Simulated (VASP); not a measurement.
**ZnCd2Te2S: single point with PBE**

ZnCd2Te2S:

```
Zn Cd Te S
1.0
     3.81874    0.00000    0.00000
     0.00000    4.07308    0.00000
     0.00000    0.00000   10.42963
Zn Cd Te S
1 2 2 1
Direct
  0.50000 0.50000 0.12936
  0.50000 0.50000 0.83608
  0.50000 0.00000 0.46387
  0.00000 0.00000 0.02352
  0.00000 0.50000 0.34706
  0.50000 0.00000 0.70011
```

The cell was generated, and may not be a known phase.

```yaml
Program: VASP 6.6.1
Task: single point
Functional: PBE
Potentials_or_basis: VASP PAW PBE potentials, release 64 (Zn, Cd, Te, S)
Cutoff: 520 eV
k_mesh: 10 × 10 × 4
Occupations: gaussian, width 0.1 eV
Spin: no spin polarisation
Dipole_correction: no
Further_INCAR_settings: ALGO = Normal; EDIFF = 1e-06; NBANDS = 36
```

- Pressure: 0.2 GPa
- Largest force: 0.039 eV/Å
- Band gap on the k mesh: zero (bands 27 and 28 overlap by 1.22 eV)

Forces in eV/Å, atoms in the order of the input:
```
Zn   0.000  0.000  0.003
Cd   0.000  0.000  0.039
Cd   0.000  0.000 -0.026
Te   0.000  0.000  0.001
Te   0.000  0.000 -0.011
S    0.000  0.000 -0.007
```

Stress tensor (GPa, compression positive):
```
0.07 0.00 0.00
0.00 0.25 0.00
0.00 0.00 0.22
```

Levels at points of the mesh, in eV from the Fermi level:
| k point | band 25 | band 26 | band 27 | band 28 | band 29 | band 30 |
| --- | --- | --- | --- | --- | --- | --- |
| (0.00, 0.00, 0.00) | -0.68 | -0.38 | -0.19 | 0.01 | 1.42 | 2.50 |
| (0.50, 0.00, 0.00) | -0.80 | -0.48 | -0.14 | 0.36 | 2.80 | 3.50 |
| (0.00, 0.50, 0.00) | -0.09 | 0.32 | 0.55 | 0.65 | 3.26 | 3.44 |
| (0.50, 0.50, 0.00) | -2.06 | -1.77 | -0.87 | -0.37 | -0.07 | 1.65 |
| (0.00, 0.00, 0.50) | -0.62 | -0.34 | 0.14 | 0.29 | 1.54 | 2.33 |
| (0.50, 0.00, 0.50) | -0.17 | -0.14 | 0.36 | 0.78 | 1.73 | 2.98 |
| (0.00, 0.50, 0.50) | -0.09 | 0.32 | 0.55 | 1.45 | 2.32 | 2.72 |
| (0.50, 0.50, 0.50) | -1.75 | -1.54 | -0.80 | -0.65 | -0.42 | 1.00 |

Wall time 11 min on 1 thread of Intel Xeon 8481C, with other jobs on the host, peak memory 0.7 GiB.

Caveat: spin-orbit coupling is left out, which moves the levels of the heavy elements.
